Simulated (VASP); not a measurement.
# Fe (Fm-3m) in VASP: notebook, part 2 of 2

VASP 6.6.1. The steps go on from the part before.

## Step 3: Single point, r2SCAN, non-collinear spin, zero start, spin-orbit coupling

POSCAR

```
Fe
1.0
    0.0000000000      1.7062696208      1.7062696208
    1.7062696208      0.0000000000      1.7062696208
    1.7062696208      1.7062696208      0.0000000000
Fe
1
Direct
    0.0000000000      0.0000000000      0.0000000000
```

INCAR.step1

```
ALGO = Normal
EDIFF = 1E-4
ENCUT = 520
GGA = PE
GGA_COMPAT = False
ISMEAR = -1
LASPH = True
LCHARG = False
LMAXMIX = 4
LREAL = False
LSORBIT = True
LWAVE = True
MAGMOM = 0 0 0
NBANDS = 19
NELM = 150
PREC = Accurate
SIGMA = 0.1
```

INCAR.step2

```
ALGO = Normal
EDIFF = 1E-6
ENCUT = 520
GGA_COMPAT = False
ISIF = 2
ISMEAR = -1
ISTART = 1
LASPH = True
LCHARG = True
LMAXMIX = 4
LMIXTAU = True
LORBIT = 11
LORBMOM = True
LREAL = False
LSORBIT = True
LVHAR = True
LWAVE = False
MAGMOM = 0 0 0
METAGGA = R2SCAN
NBANDS = 19
NELM = 150
PREC = Accurate
SIGMA = 0.1
```

KPOINTS

```
k-points
0
Gamma
  16 16 16
```

Potentials or basis: VASP PAW PBE potentials, release 64 (Fe).

The run is started by

```bash
$ cat potpaw_PBE.64/Fe/POTCAR > POTCAR
$ cp INCAR.step1 INCAR
$ mpirun -np 1 vasp_ncl > vasp.out
$ cp INCAR.step2 INCAR
$ mpirun -np 1 vasp_ncl > vasp.out
```

OUTCAR:

```text
EDIFF = 1E-6
   ENCUT = 520
   ISIF = 2
   ISMEAR = -1
   ISTART = 1
   LASPH = True
   LORBIT = 11
   LREAL = False
   LSORBIT = True
   METAGGA = R2SCAN
   NELM = 150
   PREC = Accurate

 ion  position               nearest neighbor table
   1  0.000  0.000  0.000-

  LATTYP: Found a face centered cubic cell.
 ALAT       =     3.4125392416

  Lattice vectors:

 A1 = (   0.0000000000,   1.7062696208,   1.7062696208)
 A2 = (   1.7062696208,   0.0000000000,   1.7062696208)
 A3 = (   1.7062696208,   1.7062696208,   0.0000000000)

Analysis of symmetry for initial positions (statically):
=====================================================================
 Subroutine PRICEL returns:
 Original cell was already a primitive cell.

 Routine SETGRP: Setting up the symmetry group for a
 face centered cubic supercell.

 Subroutine GETGRP returns: Found 48 space group operations
 (whereof 48 operations were pure point group operations)
 out of a pool of 48 trial point group operations.

The static configuration has the point symmetry O_h .

Analysis of symmetry for dynamics (positions and initial velocities):
=====================================================================
 Subroutine PRICEL returns:
 Original cell was already a primitive cell.

[... 732 lines left out ...]
  free  energy   TOTEN  =       -13.6404239785 eV

  energy  without entropy=      -13.5888650447  energy(sigma->0) =      -13.61464451

 orbital moment (x)

 # of ion     p       d       tot
 ----------------------------------------
  1         0.000   0.000   0.000
 ----------------------------------------
            0.000   0.000   0.000

 orbital moment (y)

 # of ion     p       d       tot
 ----------------------------------------
  1        -0.000   0.000   0.000
 ----------------------------------------
           -0.000   0.000   0.000

 orbital moment (z)

 # of ion     p       d       tot
 ----------------------------------------
  1         0.000   0.000   0.000
 ----------------------------------------
            0.000   0.000   0.000

 Spin-Orbit-Coupling matrix elements

 Ion:    1  E_soc:     -0.0133029
 l=   1
     0.0000000    -0.0003692    -0.0003692
    -0.0003692     0.0000000    -0.0003692
    -0.0003692    -0.0003692     0.0000000
 l=   2
     0.0000000    -0.0003252     0.0000000    -0.0003252    -0.0015228
    -0.0003252     0.0000000    -0.0011421    -0.0003252    -0.0003807
     0.0000000    -0.0011421     0.0000000    -0.0011421     0.0000000
    -0.0003252    -0.0003252    -0.0011421     0.0000000    -0.0003807
    -0.0015228    -0.0003807     0.0000000    -0.0003807     0.0000000
 l=   3
     0.0000000     0.0000000     0.0000000     0.0000000     0.0000000     0.0000000     0.0000000
     0.0000000     0.0000000     0.0000000     0.0000000     0.0000000     0.0000000     0.0000000
     0.0000000     0.0000000     0.0000000     0.0000000     0.0000000     0.0000000     0.0000000
     0.0000000     0.0000000     0.0000000     0.0000000     0.0000000     0.0000000     0.0000000
     0.0000000     0.0000000     0.0000000     0.0000000     0.0000000     0.0000000     0.0000000
     0.0000000     0.0000000     0.0000000     0.0000000     0.0000000     0.0000000     0.0000000
     0.0000000     0.0000000     0.0000000     0.0000000     0.0000000     0.0000000     0.0000000

 total charge

# of ion       s       p       d       tot
------------------------------------------
    1        0.559   0.680   6.351   7.590

 magnetization (x)

# of ion       s       p       d       tot
------------------------------------------
    1        0.000   0.000  -0.000  -0.000

 magnetization (y)

# of ion       s       p       d       tot
------------------------------------------
    1        0.000  -0.000  -0.000  -0.000

 magnetization (z)

# of ion       s       p       d       tot
------------------------------------------
    1        0.000  -0.000  -0.000  -0.000
```

OUTCAR.step1:

```text
EDIFF = 1E-4
   ENCUT = 520
   GGA = PE
   ISMEAR = -1
   LASPH = True
   LREAL = False
   LSORBIT = True
   NELM = 150
[... 786 lines left out ...]
     0.0000000     0.0000000     0.0000000     0.0000000     0.0000000     0.0000000     0.0000000
     0.0000000     0.0000000     0.0000000     0.0000000     0.0000000     0.0000000     0.0000000
     0.0000000     0.0000000     0.0000000     0.0000000     0.0000000     0.0000000     0.0000000
     0.0000000     0.0000000     0.0000000     0.0000000     0.0000000     0.0000000     0.0000000
     0.0000000     0.0000000     0.0000000     0.0000000     0.0000000     0.0000000     0.0000000
     0.0000000     0.0000000     0.0000000     0.0000000     0.0000000     0.0000000     0.0000000

=======================================================================

 ========================================================
```

OSZICAR.step1:

```text
N       E                     dE             d eps       ncg     rms          rms(c)
DAV:   1     0.369340547519E+02    0.36934E+02   -0.35774E+03  6022   0.113E+03
DAV:   2    -0.787754182403E+01   -0.44812E+02   -0.39094E+02  5552   0.205E+02
DAV:   3    -0.962019070648E+01   -0.17426E+01   -0.16533E+01  6154   0.504E+01
DAV:   4    -0.963325689410E+01   -0.13066E-01   -0.13054E-01  6147   0.406E+00
DAV:   5    -0.963338602755E+01   -0.12913E-03   -0.12913E-03  6252   0.378E-01    0.125E+01
DAV:   6    -0.819894707955E+01    0.14344E+01   -0.33719E+00  6029   0.574E+01    0.178E+00
DAV:   7    -0.812122249127E+01    0.77725E-01   -0.26727E-01  6360   0.135E+01    0.853E-01
DAV:   8    -0.810628501565E+01    0.14937E-01   -0.25226E-03  7840   0.825E-01    0.389E-01
DAV:   9    -0.810209835722E+01    0.41867E-02   -0.32225E-04  7865   0.271E-01    0.161E-01
DAV:  10    -0.810174443802E+01    0.35392E-03   -0.93219E-05  5251   0.135E-01    0.362E-02
DAV:  11    -0.810174616173E+01   -0.17237E-05   -0.11974E-05  3029   0.663E-02
   1 F= -.81017462E+01 E0= -.80747508E+01  d E =-.539908E-01  mag=    -0.0000     0.0000    -0.0000
```

Wall time 5.8 min (1 thread of Intel Xeon Platinum 8488C (Sapphire Rapids), shared host); peak memory 0.18 GiB.

What came out:

| Property | Result |
| --- | --- |
| Free energy | -13.6404 eV |
| Pressure | 0.6 GPa |
| Net moment | 0.00 μB per cell |
| Valence electrons inside the program's atomic spheres | Fe 7.59 |

Moments on the atoms (μB; x, y, z):
```
Fe  0.00 0.00 0.00
```

Caveat: the PAW data sets were made with another functional, which shifts forces and pressure a little.

## Step 4: Single point, r2SCAN

POSCAR

```
Fe
1.0
    0.0000000000      1.7062696223      1.7062696223
    1.7062696223      0.0000000000      1.7062696223
    1.7062696223      1.7062696223      0.0000000000
Fe
1
Direct
    0.0000000000      0.0000000000      0.0000000000
```

INCAR.step1

```
ALGO = Normal
EDIFF = 1E-5
ENCUT = 660
GGA = PE
GGA_COMPAT = F
ISMEAR = -1
LASPH = T
LCHARG = F
LREAL = F
LWAVE = T
NBANDS = 10
NELM = 120
PREC = Accurate
SIGMA = 0.1
```

INCAR.step2

```
ALGO = Normal
EDIFF = 1E-6
ENCUT = 660
GGA_COMPAT = F
ISIF = 2
ISMEAR = -1
ISTART = 1
LASPH = T
LCHARG = F
LMIXTAU = T
LREAL = F
LWAVE = F
METAGGA = R2SCAN
NBANDS = 10
NELM = 120
PREC = Accurate
SIGMA = 0.1
```

KPOINTS

```
k-points
0
Gamma
  8 8 8
```

The run is started by

```bash
$ cat potpaw_PBE.64/Fe/POTCAR > POTCAR
$ cp INCAR.step1 INCAR
$ mpirun -np 1 vasp_std > vasp.out
$ cp INCAR.step2 INCAR
$ mpirun -np 1 vasp_std > vasp.out
```

It took 16 s on 1 thread of Intel Xeon Platinum 8259CL at 2.50GHz (Skylake/Cascade Lake), shared host; peak memory 0.13 GiB.

Results (log left out):

```
Free energy            : -13.6443 eV
Pressure               : 0.0 GPa
Band gap on the k mesh : zero (band 4 reaches 8.38 eV, above the bottom of band 5 at 6.47 eV)
```

Levels at points of the mesh, in eV from the Fermi level:
| k point | band 1 | band 2 | band 3 | band 4 | band 5 | band 6 | band 7 | band 8 |
| --- | --- | --- | --- | --- | --- | --- | --- | --- |
| (0.00, 0.00, 0.00) | -9.47 | -1.70 | -1.70 | -1.70 | -0.03 | -0.03 | 24.65 | 30.83 |
| (0.50, 0.00, 0.00) | -5.20 | -1.81 | -1.81 | 0.09 | 1.12 | 1.12 | 9.01 | 23.15 |
| (0.50, 0.50, 0.00) | -5.34 | -4.52 | 1.08 | 1.42 | 1.42 | 3.43 | 12.50 | 17.46 |

Caveat: the k points lie up to 0.40 Å⁻¹ apart; the PAW data sets were made with another functional, which shifts forces and pressure a little; the run has no spin polarisation.

## Step 5: The runs side by side

```csv
spin,k mesh,cutoff (eV),gap on the mesh (eV),pressure (GPa)
off,26 × 26 × 26,520,none,0.6
"non-collinear, zero start, SOC",16 × 16 × 16,520,-,0.6
off,8 × 8 × 8,660,none,0.0
```

Alike in all rows: task single point; level r2SCAN; potentials or basis VASP PAW PBE potentials, release 64 (Fe); cell as given; smearing fermi-dirac 0.1 eV.

Caveats: some runs use coarse meshes; the PAW data sets were made with another functional, which shifts forces and pressure a little.

Total energies depend on the potentials used, so only differences within one code and one set of settings carry meaning.
